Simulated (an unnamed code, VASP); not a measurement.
**NbC: VASP beside the unnamed code**

The input INCAR:

```
PREC = Accurate
ENCUT = 600
EDIFF = 1E-6
ISMEAR = 0
SIGMA = 0.1
LREAL = False
LASPH = True
NELM = 120
ALGO = Normal
ISIF = 2
LWAVE = False
LCHARG = True
LELF = True
LVHAR = True
NBANDS = 16
GGA_COMPAT = False
```

File KPOINTS:

```
regular mesh
0
Gamma
  8 8 8
```

POSCAR

```
NbC
1.0
    0.0000000000      2.2540454600      2.2540454600
    2.2540454600      0.0000000000      2.2540454600
    2.2540454600      2.2540454600      0.0000000000
Nb C
1 1
Direct
    0.0000000000      0.0000000000      0.0000000000
    0.5000000000      0.5000000000      0.5000000000
```

Input for the unnamed code:

```yaml
crystal:
  lattice:
    - [0.0, 2.25404546, 2.25404546]
    - [2.25404546, 0.0, 2.25404546]
    - [2.25404546, 2.25404546, 0.0]
  atoms:
    - { symbol: Nb, position: [0.0, 0.0, 0.0] }
    - { symbol: C, position: [0.5, 0.5, 0.5] }
basis:
  ecutwfc: 420
kpoints:
  mp_grid: { grid: [8, 8, 8] }
hamiltonian:
  xc: lda
  pseudopotentials: { kind: paw, paw: { folder: soft_1 } }
scf:
  occupations: { method: gaussian, width: 0.1 }
output:
  forces: true
  stress: true
  eigenvalues: true
```

Alike in both runs: task single point; functional LDA; k mesh 8 × 8 × 8; occupations gaussian, width 0.1 eV; no spin polarisation.

|  | VASP | unnamed code |
| --- | --- | --- |
| version | VASP 6.6.1 | unnamed code |
| potentials or method | VASP PAW LDA potentials, release 64 (Nb_sv, C), cutoff 600 eV | scalar-relativistic, plane waves, PAW |
| valence electrons in the cell | 17 | 17 |

```tsv
	VASP	unnamed code	unnamed code less VASP
gap on the k mesh at the Fermi level (eV)	none	none	-
pressure (GPa)	-16.3	-16.2	+0.12
```

LDA's correlation is that of Perdew and Zunger in VASP and of Perdew and Wang (1992) in the unnamed code. A gap of «none» marks a metal or a gap that the smearing closes.

How long it took:

|  | VASP | unnamed code |
| --- | --- | --- |
| wall time | not given | 0.52 s |
| run on | 1 core | 2 threads |
| processor | Intel Xeon Platinum 8259CL (Skylake/Cascade Lake) | Intel Xeon 6975P-C (Granite Rapids) |
| launch command | `mpirun -np 1 vasp_std > vasp.out` | `dft run input.yaml --threads 2 --pin off --max-ram 5120MiB --backend cpu --events-out ev --progress --plain --runs-dir out` |

Each run was timed once on a shared host, so it is rough. A run may also have computed things that aren't shown. The unnamed code was a development build.
